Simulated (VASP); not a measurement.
# Hf2N (P1) in VASP: further runs, part 3 of 3

VASP 6.6.1.

**5. Single point, r2SCAN**

Contents of POSCAR:

```
Hf2N
1.0
    5.3693977654      0.0676091837     -0.0100803791
    0.0676091837      5.3410076941     -0.0219378807
   -0.0061511044     -0.0133866191      3.2797232594
Hf N
4 2
Direct
    0.3051421287      0.3155232424      0.0022894410
    0.7149827838      0.7047324257     -0.0067798012
    0.7914297399      0.2086445349      0.4845145773
    0.2056250317      0.8024808480      0.5019572923
    0.0025836130      0.0049123148     -0.0173675411
    0.5018637063      0.5025965176      0.5211968231
```

Contents of INCAR.step1:

```
PREC = Accurate
ENCUT = 520
ISMEAR = 0
SIGMA = 0.1
LREAL = False
LASPH = True
NELM = 80
NBANDS = 34
GGA = PE
ALGO = Normal
EDIFF = 1E-4
LWAVE = True
LCHARG = False
```

Contents of INCAR.step2:

```
PREC = Accurate
ENCUT = 520
EDIFF = 1E-6
ISMEAR = 0
SIGMA = 0.1
LREAL = False
LASPH = True
NELM = 80
ALGO = Normal
ISIF = 2
LWAVE = False
LCHARG = False
METAGGA = R2SCAN
LMIXTAU = True
NBANDS = 34
ISTART = 1
```

Contents of KPOINTS:

```
Automatic mesh
0
Gamma
  4 4 6
```

Potentials or basis: VASP PAW PBE potentials, release 64 (Hf_pv, N).

On the command line:

```
$ cat potpaw_PBE.64/Hf_pv/POTCAR potpaw_PBE.64/N/POTCAR > POTCAR
$ cp INCAR.step1 INCAR
$ mpirun -np 1 vasp_std > vasp.out
$ cp INCAR.step2 INCAR
$ mpirun -np 1 vasp_std > vasp.out
```

OUTCAR:

```text
PREC = Accurate
   ENCUT = 520
   EDIFF = 1E-6
   ISMEAR = 0
   LREAL = False
   LASPH = True
   NELM = 80
   ISIF = 2
   METAGGA = R2SCAN
   ISTART = 1

 ion  position               nearest neighbor table
   1  0.305  0.316  0.002-   6 2.17   6 2.24   5 2.35   2 3.07   3 3.09   4 3.10   4 3.12   3 3.16
                             4 3.24   3 3.25   4 3.26   3 3.29   2 3.75
   2  0.715  0.705  0.993-   6 2.21   5 2.25   6 2.36   1 3.07   3 3.13   3 3.14   4 3.15   3 3.16
                             4 3.17   4 3.20   3 3.21   4 3.24   1 3.75
   3  0.791  0.209  0.485-   6 2.18   5 2.26   5 2.26   4 3.07   1 3.09   2 3.13   2 3.14   1 3.16
                             2 3.16   2 3.21   1 3.25   1 3.29   4 3.87
[... 1104 lines left out ...]
  Total       -2.6747877     -1.3823244     -3.4712965     -2.0319284      0.5916414      0.1601301
  in kB      -45.5713482    -23.5511718    -59.1417626    -34.6187157     10.0800130      2.7281964
  external PRESSURE =     -42.7547609 kB  Pullay stress =       0.0000000 kB

 VOLUME and BASIS-vectors are now :
 -----------------------------------------------------------------------------
  energy-cutoff  :      520.00
  volume of cell :       94.04
      direct lattice vectors                 reciprocal lattice vectors
     5.369397765  0.067609184 -0.010080379     0.186270936 -0.002356517  0.000339732
     0.067609184  5.341007694 -0.021937881    -0.002356517  0.187263537  0.000759921
    -0.006151104 -0.013386619  3.279723259     0.000556750  0.001245352  0.304909901

 POSITION                                       TOTAL-FORCE (eV/Angst)
 -----------------------------------------------------------------------------------
      1.65975      1.70581     -0.00249        -0.995519     -1.055533      0.106250
      3.88056      3.79902      3.23482        -0.132607      0.361677      0.314007
      4.26063      1.16139      1.57652         0.680601     -0.396198      0.404216
      1.15525      4.29324      1.62660         0.276344      0.365493     -0.222626
      0.00816      0.01326      3.22263         0.181970      0.306087      0.521845
      2.72548      2.71133      1.69330        -0.010789      0.418475     -1.123692
 -----------------------------------------------------------------------------------
    total drift:                                0.001732      0.000906     -0.000202

  FREE ENERGIE OF THE ION-ELECTRON SYSTEM (eV)
  ---------------------------------------------------
  free  energy   TOTEN  =      -207.1199311678 eV

  energy  without entropy=     -207.1063682917  energy(sigma->0) =     -207.11314973
```

OUTCAR.step1:

```text
PREC = Accurate
   ENCUT = 520
   ISMEAR = 0
   LREAL = False
   LASPH = True
[... 1132 lines left out ...]
      4.26063      1.16139      1.57652         0.641758     -0.364245      0.367834
      1.15525      4.29324      1.62660         0.327407      0.318661     -0.249746
      0.00816      0.01326      3.22263         0.175122      0.323981      0.529283
      2.72548      2.71133      1.69330         0.017538      0.444468     -1.121724
 -----------------------------------------------------------------------------------
    total drift:                               -0.001752     -0.000390     -0.000359

  FREE ENERGIE OF THE ION-ELECTRON SYSTEM (eV)
  ---------------------------------------------------
  free  energy   TOTEN  =       -63.6773632288 eV

  energy  without entropy=      -63.6632601557  energy(sigma->0) =      -63.67031169
```

OSZICAR.step1:

```text
N       E                     dE             d eps       ncg     rms          rms(c)
DAV:   1     0.223284447986E+03    0.22328E+03   -0.27443E+04  3544   0.144E+03
DAV:   2    -0.558058002671E+02   -0.27909E+03   -0.26689E+03  4392   0.356E+02
DAV:   3    -0.706776168521E+02   -0.14872E+02   -0.14522E+02  4572   0.600E+01
DAV:   4    -0.709367753426E+02   -0.25916E+00   -0.25795E+00  4376   0.843E+00
DAV:   5    -0.709422487964E+02   -0.54735E-02   -0.54665E-02  4600   0.101E+00    0.985E+01
DAV:   6    -0.640874192812E+02    0.68548E+01   -0.38560E+01  4230   0.249E+01    0.693E+01
DAV:   7    -0.638701991314E+02    0.21722E+00   -0.56020E+00  4192   0.109E+01    0.225E+01
DAV:   8    -0.636905788574E+02    0.17962E+00   -0.81560E-01  4450   0.417E+00    0.318E+00
DAV:   9    -0.636823985473E+02    0.81803E-02   -0.18554E-01  4276   0.192E+00    0.323E+00
DAV:  10    -0.636773253503E+02    0.50732E-02   -0.27253E-02  4304   0.869E-01    0.395E-01
DAV:  11    -0.636773985325E+02   -0.73182E-04   -0.27042E-03  4342   0.284E-01    0.179E-01
DAV:  12    -0.636773632288E+02    0.35304E-04   -0.15754E-04  2544   0.754E-02
   1 F= -.63677363E+02 E0= -.63670312E+02  d E =-.141031E-01
```

It took 5.1 min on 1 thread of AMD EPYC 9R45 (Zen 5), shared host; peak memory 0.25 GiB.

What came out:

```yaml
Free_energy: -207.1199 eV
Pressure: -4.3 GPa
Largest_force: 1.455 eV/Å
Band_gap_on_the_k_mesh: zero (band 25 reaches 7.04 eV, above the bottom of band 26 at 4.55 eV)
```

Forces on the atoms (eV/Å):
```
Hf  -0.996 -1.056  0.106
Hf  -0.133  0.362  0.314
Hf   0.681 -0.396  0.404
Hf   0.276  0.365 -0.223
N    0.182  0.306  0.522
N   -0.011  0.418 -1.124
```

Levels at points of the mesh, in eV from the Fermi level:
| k point | band 21 | band 22 | band 23 | band 24 | band 25 | band 26 | band 27 | band 28 | band 29 | band 30 |
| --- | --- | --- | --- | --- | --- | --- | --- | --- | --- | --- |
| (0.00, 0.00, 0.00) | -3.81 | -2.06 | -0.46 | 1.00 | 1.19 | 1.23 | 1.30 | 1.72 | 1.97 | 2.12 |
| (0.50, 0.00, 0.00) | -2.68 | -2.46 | -1.15 | -0.87 | 1.37 | 1.60 | 1.94 | 2.01 | 2.08 | 2.28 |
| (0.00, 0.50, 0.00) | -2.64 | -2.50 | -1.10 | -0.87 | 1.33 | 1.49 | 2.01 | 2.08 | 2.20 | 2.39 |
| (0.50, 0.50, 0.00) | -1.95 | -1.89 | -1.36 | -1.26 | 1.12 | 1.27 | 1.49 | 1.75 | 1.85 | 2.03 |
| (0.00, 0.00, 0.50) | -1.67 | -1.59 | -1.35 | -1.29 | -1.21 | -1.12 | 2.26 | 2.48 | 3.89 | 4.07 |
| (0.50, 0.00, 0.50) | -1.86 | -1.73 | -1.29 | -1.22 | -1.10 | -0.86 | 1.72 | 1.90 | 3.66 | 3.94 |
| (0.00, 0.50, 0.50) | -1.95 | -1.89 | -1.35 | -1.24 | -1.03 | -0.93 | 1.89 | 2.07 | 3.99 | 4.18 |
| (0.50, 0.50, 0.50) | -1.80 | -1.62 | -0.79 | -0.71 | -0.59 | -0.55 | 1.16 | 1.29 | 2.78 | 2.92 |

Caveat: the PAW data sets were made with another functional, which shifts forces and pressure a little; spin-orbit coupling is left out, which moves the levels of the heavy elements.

**6. The runs side by side**

```tsv
k mesh	gap on the mesh (eV)	pressure (GPa)	largest force (eV/Å)
1 × 1 × 1	0.18	6.5	3.03
1 × 1 × 2	none	-1.4	1.88
2 × 2 × 4	none	-4.5	1.40
4 × 4 × 6	none	-4.3	1.45
```

Alike in all rows: task single point; level r2SCAN; potentials or basis VASP PAW PBE potentials, release 64 (Hf_pv, N); no spin polarisation; cell as given; cutoff (eV) 520; smearing gaussian 0.1 eV.

Caveats: some runs use coarse meshes; the PAW data sets were made with another functional, which shifts forces and pressure a little; spin-orbit coupling is left out, which moves the levels of the heavy elements.

Absolute energies hang on the potentials; compare differences alone.
